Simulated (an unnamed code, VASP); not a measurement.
**Two plane-wave programs on CaO**

POSCAR

```
CaO
1.0
    2.7954999156      0.0000000000      0.0000000000
    0.0000000000      2.7954999156      0.0000000000
    0.0000000000      0.0000000000      2.9012237600
Ca O
1 1
Direct
    0.0000000000      0.0000000000      0.0000000000
    0.5000000000      0.5000000000      0.5000000000
```

Contents of INCAR.step1:

```
SYSTEM = CaO
PREC = Accurate
ENCUT = 520
ISMEAR = 0
SIGMA = 0.01
LREAL = .False.
LASPH = .True.
NELM = 100
NBANDS = 15
GGA = PE
ALGO = Normal
EDIFF = 1E-4
LWAVE = .True.
LCHARG = .False.
```

The input INCAR.step2:

```
SYSTEM = CaO
PREC = Accurate
ENCUT = 520
EDIFF = 1E-6
ISMEAR = 0
SIGMA = 0.01
LREAL = .False.
LASPH = .True.
NELM = 100
ALGO = Normal
ISIF = 2
LWAVE = .False.
LCHARG = .False.
METAGGA = R2SCAN
LMIXTAU = .True.
NBANDS = 15
ISTART = 1
```

File KPOINTS:

```
regular mesh
0
Gamma
  8 8 8
  0 0 0
```

Input for the unnamed code:

```yaml
crystal:
  lattice:
    - [2.7954999156, 0.0, 0.0]
    - [0.0, 2.7954999156, 0.0]
    - [0.0, 0.0, 2.90122376]
  atoms:
    - { symbol: Ca, position: [0.0, 0.0, 0.0] }
    - { symbol: O, position: [0.5, 0.5, 0.5] }
kpoints:
  mp_grid: { grid: [8, 8, 8] }
  band_path:
    path:
      - [0.0, 0.0, 0.0]
      - [0.0, 0.5, 0.0]
      - [0.5, 0.5, 0.0]
      - [0.5, 0.5, 0.5]
      - [0.0, 0.5, 0.5]
    npoints: 1
hamiltonian:
  xc: r2scan
scf:
  occupations: { method: fixed }
  n_extra_bands: 4
output:
  forces: true
  stress: true
  eigenvalues: true
```

Change from the starting cell: epitaxial_xy strain -3.7%.

Alike in both runs: task single point; functional r2SCAN; k mesh 8 × 8 × 8; no spin polarisation.

|  | VASP | unnamed code |
| --- | --- | --- |
| version | VASP 6.6.1 | unnamed code |
| potentials or method | VASP PAW PBE potentials, release 64 (Ca_sv, O) | plane waves, PAW |
| plane-wave cutoff (eV) | 520 | 500 |
| occupations | gaussian, width 0.01 eV | fixed |
| valence electrons in the cell | 16 | 16 |

```csv
,VASP,unnamed code,unnamed code less VASP
gap on the k mesh at the Fermi level (eV),3.11,3.11,+0.002
pressure (GPa),12.4,10.9,-1.51
"traceless stress, the component that is largest in VASP (GPa)",-10.93,-10.92,+0.009
```

VASP's potentials were made for PBE, not for r2SCAN.

How long it took:

- unnamed code: 4.8 s of wall time on 4 threads (processor not recorded), started by `dft run input.yaml --threads 4 --pin off --max-ram 3686MiB --backend cpu --events-out ev --progress --plain --runs-dir out`.

Each time is that of a single run on a shared host, so it is rough. A run may also have computed things that aren't shown. The unnamed code was a development build. These times show the scale of the cost.
